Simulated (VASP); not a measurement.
# TiSn (Cm) in VASP: single point with PBEsol

Aim: the single point of TiSn with PBEsol.

Everything below comes from runs of VASP 6.6.1. Logs are shortened: lines on timing, memory, paths and dates and some standing lists are left out, and cuts for length are marked.

## Step 1: The cell of the first run

Symmetry: Cm, No. 8, monoclinic system. The conventional cell has a = 5.602 Å, b = 8.855 Å, c = 5.602 Å, α = 90.00°, β = 120.00°, γ = 90.00°. Within 3.6 Å of Sn (site symmetry m) lie 6 Ti at 2.74 to 2.80 Å and 6 Sn at 2.74 to 2.80 Å. Sn (site symmetry m) has 4 Sn at 2.74 to 2.80 Å and 8 Ti at 2.74 to 2.80 Å within 3.6 Å. Within 3.6 Å of Sn (site symmetry 1) lie 5 Sn at 2.74 to 2.80 Å and 7 Ti at 2.74 to 2.80 Å. Within 3.6 Å of Ti (site symmetry m) lie 4 Ti at 2.74 to 2.80 Å and 8 Sn at 2.74 to 2.80 Å. Within 3.6 Å of Ti (site symmetry m) lie 6 Sn at 2.74 to 2.80 Å and 6 Ti at 2.74 to 2.80 Å. Within 3.6 Å of Ti (site symmetry 1) lie 7 Sn at 2.74 to 2.80 Å and 5 Ti at 2.74 to 2.80 Å.

## Step 2: Single point, PBEsol

Input file INCAR:

```
SYSTEM = TiSn
PREC = Accurate ; ENCUT = 500
EDIFF = 1E-6 ; ISMEAR = 0
SIGMA = 0.1 ; LREAL = .FALSE.
LASPH = .TRUE. ; NELM = 120
ALGO = Normal ; ISIF = 2
LWAVE = .FALSE. ; LCHARG = .FALSE.
GGA = PS ; NBANDS = 62
GGA_COMPAT = .FALSE.
```

Input file KPOINTS:

```
regular mesh
0
G
  4 4 4
  0 0 0
```

Input file POSCAR:

```
TiSn
1.0
    2.8008473800      0.0000000000      4.4276283200
    2.8008473800      0.0000000000     -4.4276283200
   -2.8008473800      4.8512099600      0.0000000000
Sn Ti
4 4
Direct
    0.2916666600      0.0416666600      0.3333333400
    0.2916666600      0.0416666600      0.8333333400
    0.2083333400      0.4583333400      0.1666666600
    0.7083333400      0.9583333400      0.1666666600
    0.7916666600      0.5416666600      0.3333333400
    0.7916666600      0.5416666600      0.8333333400
    0.2083333400      0.4583333400      0.6666666600
    0.7083333400      0.9583333400      0.6666666600
```

Potentials or basis: VASP PAW PBE potentials, release 64 (Sn_d, Ti_sv).

The run is started by

```bash
cat potpaw_PBE.64/Sn_d/POTCAR potpaw_PBE.64/Ti_sv/POTCAR > POTCAR
mpirun -np 1 vasp_std > vasp.out
```

OUTCAR:

```text
SYSTEM = TiSn
   PREC = Accurate
   ENCUT = 500
   EDIFF = 1E-6
   ISMEAR = 0
   LREAL = .FALSE.
   LASPH = .TRUE.
   NELM = 120
   ISIF = 2
   GGA = PS

 ion  position               nearest neighbor table
   1  0.292  0.042  0.333-   7 2.74   8 2.74   3 2.74   4 2.74   3 2.74   4 2.74   2 2.80   2 2.80
                             6 2.80   6 2.80   5 2.80   5 2.80
   2  0.292  0.042  0.833-   3 2.74   4 2.74   7 2.74   8 2.74   7 2.74   8 2.74   1 2.80   1 2.80
                             5 2.80   5 2.80   6 2.80   6 2.80
   3  0.208  0.458  0.167-   2 2.74   6 2.74   5 2.74   1 2.74   5 2.74   1 2.74   7 2.80   8 2.80
                             7 2.80   8 2.80   4 2.80   4 2.80
   4  0.708  0.958  0.167-   2 2.74   6 2.74   1 2.74   5 2.74   5 2.74   1 2.74   7 2.80   8 2.80
                             8 2.80   7 2.80   3 2.80   3 2.80
   5  0.792  0.542  0.333-   7 2.74   8 2.74   4 2.74   3 2.74   3 2.74   4 2.74   6 2.80   2 2.80
                             6 2.80   2 2.80   1 2.80   1 2.80
   6  0.792  0.542  0.833-   3 2.74   4 2.74   8 2.74   7 2.74   7 2.74   8 2.74   5 2.80   1 2.80
                             5 2.80   1 2.80   2 2.80   2 2.80
   7  0.208  0.458  0.667-   1 2.74   5 2.74   6 2.74   2 2.74   2 2.74   6 2.74   3 2.80   4 2.80
                             3 2.80   4 2.80   8 2.80   8 2.80
   8  0.708  0.958  0.667-   1 2.74   5 2.74   2 2.74   6 2.74   2 2.74   6 2.74   3 2.80   4 2.80
                             4 2.80   3 2.80   7 2.80   7 2.80

  LATTYP: Found a face centered orthorhombic cell.
 ALAT       =     5.6016947600
 B/A-ratio  =     1.5808174168
 C/A-ratio  =     1.7320508053

  Lattice vectors:

 A1 = (   0.0000000000,   4.8512099600,  -4.4276283200)
 A2 = (   2.8008473800,   4.8512099600,   0.0000000000)
 A3 = (   2.8008473800,   0.0000000000,  -4.4276283200)

Analysis of symmetry for initial positions (statically):
=====================================================================
 Subroutine PRICEL returns:
 Original cell was already a primitive cell.

 Routine SETGRP: Setting up the symmetry group for a
 face centered orthorhombic supercell.

 Subroutine GETGRP returns: Found  2 space group operations
 (whereof  1 operations were pure point group operations)
 out of a pool of  8 trial point group operations.

The static configuration has the point symmetry C_1 .
 The point group associated with its full space group is C_1h.

Analysis of symmetry for dynamics (positions and initial velocities):
=====================================================================
 Subroutine PRICEL returns:
 Original cell was already a primitive cell.

 Routine SETGRP: Setting up the symmetry group for a
 face centered orthorhombic supercell.

 Subroutine GETGRP returns: Found  2 space group operations
 (whereof  1 operations were pure point group operations)
 out of a pool of  8 trial point group operations.

The dynamic configuration has the point symmetry C_1 .
 The point group associated with its full space group is C_1h.

 Subroutine INISYM returns: Found  2 space group operations
 (whereof  1 operations are pure point group operations),
 and found     1 'primitive' translations

----------------------------------------------------------------------------------------

                                     Primitive cell

  volume of cell :     120.3208

  direct lattice vectors                    reciprocal lattice vectors
     2.800847380  0.000000000  4.427628320     0.178517403  0.103067071  0.112927275
     2.800847380  0.000000000 -4.427628320     0.178517403  0.103067071 -0.112927275
    -2.800847380  4.851209960  0.000000000     0.000000000  0.206134141  0.000000000

  length of vectors
     5.239144833  5.239144833  5.601694754     0.235040111  0.235040111  0.206134141

  position of ions in fractional coordinates (direct lattice)
     0.291666660  0.041666660  0.333333340
     0.291666660  0.041666660  0.833333340
     0.208333340  0.458333340  0.166666660
     0.708333340  0.958333340  0.166666660
     0.791666660  0.541666660  0.333333340
     0.791666660  0.541666660  0.833333340
     0.208333340  0.458333340  0.666666660
     0.708333340  0.958333340  0.666666660

  ion indices of the primitive-cell ions
   primitive index   ion index
                 1           1
                 2           2
                 3           3
                 4           4
                 5           5
                 6           6
                 7           7
                 8           8

----------------------------------------------------------------------------------------

 KPOINTS: regular mesh

Automatic generation of k-mesh.
 Grid dimensions read from file:
 generate k-points for:    4    4    4

 Generating k-lattice:

  Cartesian coordinates                     Fractional coordinates (reciprocal lattice)
     0.044629351  0.025766768  0.028231819     0.250000000 -0.000000000  0.000000000
     0.044629351  0.025766768 -0.028231819    -0.000000000  0.250000000  0.000000000
     0.000000000  0.051533535  0.000000000     0.000000000  0.000000000  0.250000000

  Length of vectors
     0.058760028  0.058760028  0.051533535

  Shift w.r.t. Gamma in fractional coordinates (k-lattice)
     0.000000000  0.000000000  0.000000000

 Subroutine IBZKPT returns following result:
 ===========================================

 Found     24 irreducible k-points:

 Following reciprocal coordinates:
            Coordinates               Weight
  0.000000  0.000000  0.000000      1.000000
  0.250000  0.000000  0.000000      4.000000
  0.000000  0.250000 -0.250000      4.000000
  0.500000  0.000000  0.000000      2.000000
  0.000000  0.500000  0.500000      2.000000
  0.250000  0.250000  0.000000      2.000000
[... 16 lines left out ...]
 -0.250000  0.250000  0.500000      2.000000
  0.500000  0.500000  0.500000      1.000000
   k-points           NKPTS =     24   k-points in BZ     NKDIM =     24   number of bands    NBANDS=     62
   number of dos      NEDOS =    301   number of ions     NIONS =      8
   total plane-waves  NPLWV =  67200
   dimension x,y,z NGX =    40 NGY =   40 NGZ =   42
   dimension x,y,z NGXF=    80 NGYF=   80 NGZF=   84
   ions per type =               4   4
   NGX,Y,Z   is equivalent  to a cutoff of  12.69, 12.69, 12.46 a.u.
   NGXF,Y,Z  is equivalent  to a cutoff of  25.39, 25.39, 24.93 a.u.
 SYSTEM =  TiSn
   PREC   = accura    normal or accurate (medium, high low for compatibility)
   ISTART =      0    job   : 0-new  1-cont  2-samecut
   ICHARG =      2    charge: 1-file 2-atom 10-const
   ISPIN  =      1    spin polarized calculation?
   LNONCOLLINEAR =      F non collinear calculations
   LSORBIT =      F    spin-orbit coupling
   LASPH  =      T    aspherical Exc in radial PAW
   ENCUT  =  500.0 eV  36.75 Ry    6.06 a.u.   9.55  9.55 10.21*2*pi/ulx,y,z
   NELM   =    120;   NELMIN=  2; NELMDL= -5     # of ELM steps
   EDIFF  = 0.1E-05   stopping-criterion for ELM
   LREAL  =      F    real-space projection
   EDIFFG = 0.1E-04   stopping-criterion for IOM
   NSW    =      0    number of steps for IOM
   IBRION =     -1    ionic relax: 0-MD 1-quasi-New 2-CG
   NFREE  =      0    steps in history (QN), initial steepest desc. (CG)
   ISIF   =      2    stress and relaxation
   ISYM   =      2    0-nonsym 1-usesym 2-fastsym
   POTIM  = 0.5000    time-step for ionic-motion
   TEBEG  =    0.0;   TEEND  =   0.0 temperature during run
   PSTRESS=    0.0 pullay stress
   NELECT =     104.0000    total number of electrons
   NUPDOWN=      -1.0000    fix difference up-down
   EMIN   =  10.00;   EMAX   =-10.00  energy-range for DOS
   EFERMI =   0.00;   METHOD = LEGACY
   ISMEAR =     0;   SIGMA  =   0.10  broadening in eV -4-tet -1-fermi 0-gaus
   EFERMI_NEDOS =   21; number of points for ismear=-14 and -15
   IALGO  =     38    algorithm
   IMIX   =      4    mixing-type and parameters
     AMIX     =   0.40;   BMIX     =  1.00
     AMIX_MAG =   1.60;   BMIX_MAG =  1.00
  volume/ion in A,a.u.               =      15.04       101.50
  Fermi-wavevector in a.u.,A,eV,Ry     =   1.559453  2.946940 33.087937  2.431895
  Thomas-Fermi vector in A             =   2.662809
   LORBIT       =      0    0 simple, 1 ext, 2 COOP (PROOUT), +10 PAW based schemes
   GGA     = PS    functional components
   LHFCALC =     F    Hartree Fock is set to
   AEXX    =    0.0000 exact exchange contribution
   IVDW    =     0    specifies the selected vdW correction
   LEPSILON=     F    determine dielectric tensor
   LRPA    =     F    only Hartree local field effects (RPA)
 non-spin polarized calculation
 Gauss-broadening in eV      SIGMA  =   0.10
  energy-cutoff  :      500.00
  volume of cell :      120.32
 maximum number of plane-waves:      3068
 NGX is ok and might be reduce to    40
   NGX = 19   NGY = 19   NGZ = 21

 number of electron     103.9999991 magnetization

 Free energy of the ion-electron system (eV)
  ---------------------------------------------------
  ext. energy  EPLUGINS =         0.00000000
  ---------------------------------------------------
  free energy    TOTEN  =       -47.63704649 eV

  energy without entropy =      -47.60619732  energy(sigma->0) =      -47.62162190

 E-fermi :  13.6618     XC(G=0): -12.9836

 val. band max:       13.6477330637   @ k =  -0.2500   0.5000   0.2500
 cond. band min:      13.6898554279   @ k =  -0.2500   0.2500   0.5000
 fundamental gap:      0.0421223642
 Fermi energy:        13.6617513343

 k-point     1 :       0.0000    0.0000    0.0000
  band No.  band energies     occupation
      1     -42.6570      2.00000
      2     -42.5207      2.00000
      3     -42.4436      2.00000
      4     -42.3558      2.00000
      5     -19.2997      2.00000
      6     -19.2968      2.00000
[... 54 lines left out ...]
     61      15.8631      0.00000
     62      16.0870      0.00000

 k-point     2 :       0.2500    0.0000    0.0000
  band No.  band energies     occupation
      1     -42.6547      2.00000
      2     -42.5098      2.00000
      3     -42.4533      2.00000
      4     -42.3592      2.00000
      5     -19.3025      2.00000
      6     -19.2753      2.00000
[... 54 lines left out ...]
     61      15.8174      0.00000
     62      16.2001      0.00000

 k-point     3 :       0.0000    0.2500   -0.2500
  band No.  band energies     occupation
      1     -42.6520      2.00000
      2     -42.5113      2.00000
      3     -42.4535      2.00000
      4     -42.3604      2.00000
      5     -19.2808      2.00000
      6     -19.2734      2.00000
[... 1354 lines left out ...]
     61      15.8367      0.00000
     62      16.2193      0.00000

 k-point    24 :       0.5000    0.5000    0.5000
  band No.  band energies     occupation
      1     -42.6460      2.00000
      2     -42.5109      2.00000
      3     -42.4392      2.00000
      4     -42.3811      2.00000
      5     -19.2881      2.00000
      6     -19.2861      2.00000
[... 54 lines left out ...]
     61      16.1395      0.00000
     62      16.2892      0.00000

------------------------ aborting loop because EDIFF is reached ----------------------------------------

  FORCE on cell =-STRESS in cart. coord.  units (eV):
  Direction    XX          YY          ZZ          XY          YZ          ZX
  --------------------------------------------------------------------------------------
  -------------------------------------------------------------------------------------
  Total       30.7766960     27.1460507     41.3585819     -3.4135340      0.0000000      0.0000000
  in kB      409.8188305    361.4735885    550.7259663    -45.4542140      0.0000000      0.0000000
  external PRESSURE =     440.6727951 kB  Pullay stress =       0.0000000 kB

 VOLUME and BASIS-vectors are now :
 -----------------------------------------------------------------------------
  energy-cutoff  :      500.00
  volume of cell :      120.32
      direct lattice vectors                 reciprocal lattice vectors
     2.800847380  0.000000000  4.427628320     0.178517403  0.103067071  0.112927275
     2.800847380  0.000000000 -4.427628320     0.178517403  0.103067071 -0.112927275
    -2.800847380  4.851209960  0.000000000     0.000000000  0.206134141  0.000000000

 POSITION                                       TOTAL-FORCE (eV/Angst)
 -----------------------------------------------------------------------------------
     -0.00000      1.61707      1.10691         0.073679      1.485084     -0.000000
     -1.40042      4.04267      1.10691        -0.207443     -1.574311     -0.000000
      1.40042      0.80853     -1.10691         0.180581      0.060818     -1.301380
      4.20127      0.80853     -1.10691         0.180581      0.060818      1.301380
      2.80085      1.61707      1.10691        -0.309969      0.797021     -0.000000
      1.40042      4.04267      1.10691         0.073946     -1.044837     -0.000000
      0.00000      3.23414     -1.10691         0.004312      0.107704      0.704672
      2.80085      3.23414     -1.10691         0.004312      0.107704     -0.704672
 -----------------------------------------------------------------------------------
    total drift:                               -0.000009     -0.000017      0.000000

  FREE ENERGIE OF THE ION-ELECTRON SYSTEM (eV)
  ---------------------------------------------------
  free  energy   TOTEN  =       -47.6370464870 eV

  energy  without entropy=      -47.6061973194  energy(sigma->0) =      -47.62162190
```

It took 3.8 min on 1 thread of Intel Xeon 8481C, shared host; peak memory 0.32 GiB.

What came out:

```
Free energy            : -47.6370 eV
Pressure               : 44.1 GPa
Largest force          : 1.588 eV/Å
Band gap on the k mesh : zero (bands 52 and 53 overlap by 0.39 eV)
```

Forces on the atoms (eV/Å):
```
Sn   0.074  1.485  0.000
Sn  -0.207 -1.574  0.000
Sn   0.181  0.061 -1.301
Sn   0.181  0.061  1.301
Ti  -0.310  0.797  0.000
Ti   0.074 -1.045  0.000
Ti   0.004  0.108  0.705
Ti   0.004  0.108 -0.705
```

Stress tensor (GPa, compression positive):
```
40.98 -4.55  0.00
-4.55 36.15  0.00
 0.00  0.00 55.07
```

Levels at points of the mesh, in eV from the Fermi level:
```tsv
k point	band 50	band 51	band 52	band 53	band 54	band 55
(0.00, 0.00, 0.00)	-1.29	-0.94	0.30	0.44	0.57	0.68
(0.50, 0.00, 0.00)	-0.70	-0.42	-0.34	0.17	0.55	0.99
(0.00, 0.50, 0.50)	-0.68	-0.39	-0.12	-0.02	0.36	0.61
(0.50, 0.50, 0.00)	-0.87	-0.50	-0.29	0.34	0.46	0.53
(0.00, 0.00, 0.50)	-0.92	-0.66	-0.10	0.35	0.56	1.00
(0.50, 0.50, 0.50)	-0.55	-0.53	-0.29	0.30	0.37	0.91
```

Caveat: the k points lie up to 0.37 Å⁻¹ apart; the PAW data sets were made with another functional, which shifts forces and pressure a little; spin-orbit coupling is left out, which moves the levels of the heavy elements.

The gap in the log of VASP goes by the Fermi energy; the results here count the filled bands.